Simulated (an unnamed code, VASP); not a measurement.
## One calculation of Al3Pt, two programs

```
CELL_PARAMETERS angstrom
4.11552 0.01810 0.00999
-2.04209 3.50287 -0.06175
0.02428 -0.15916 10.05320
ATOMIC_POSITIONS crystal
Al 0.34400 0.66058 0.17006
Al 0.34179 0.66088 0.65498
Al 0.65712 0.32546 0.33574
Al 0.67279 0.33230 0.84593
Al 0.98759 0.01951 0.99321
Al 0.98998 0.00436 0.50771
Pt 0.00894 0.99740 0.25395
Pt 0.99777 0.99952 0.73842
```

Change from the starting cell: cell x2, atoms moved at random (sigma 0.05 Å) and cell strained at random (1.5 %), then relaxed without symmetry.

Alike in both runs: task relaxation of cell and atoms; functional PBE; k mesh 6 × 6 × 2; occupations gaussian, width 0.2 eV; no spin polarisation.

|  | VASP | unnamed code |
| --- | --- | --- |
| version | VASP 6.6.1 | unnamed code |
| potentials or method | VASP PAW PBE potentials, release 64 (Al, Pt) | scalar-relativistic, plane waves, PAW |
| plane-wave cutoff (eV) | 600 | 420 |
| valence electrons in the cell | 38 | 54 |

```tsv
	VASP	unnamed code	unnamed code less VASP
gap on the k mesh at the Fermi level, each at its own relaxed structure (eV)	none	none	-
relaxed volume (Å³/atom)	18.54	18.60	+0.061
relaxed length of the cell vector where the two differ most in proportion (Å)	4.136	4.142	+0.0058
```

A gap of «none» marks a metal or a gap that the smearing closes. VASP's potentials hold 38 valence electrons a cell and the unnamed code's 54, so a difference there can come from the potentials and not from the codes.

Spin-orbit coupling is off throughout.

How long it took:

|  | VASP | unnamed code |
| --- | --- | --- |
| wall time | not given | 150 s |
| run on | 1 core | 1 thread |
| processor | Intel Xeon Platinum 8259CL (Skylake/Cascade Lake) | Intel Xeon at 2.5 GHz (Skylake/Cascade Lake) |
| launch command | `mpirun -np 1 vasp_std > vasp.out` | `dft run input.yaml --threads 1 --pin off --max-ram 2560MiB --backend cpu --events-out ev --progress --plain --runs-dir out` |

Each time is that of a single run on a shared host, so it is rough. The unnamed code's time covers its whole relaxation, of 4 steps. The unnamed code was a development build.
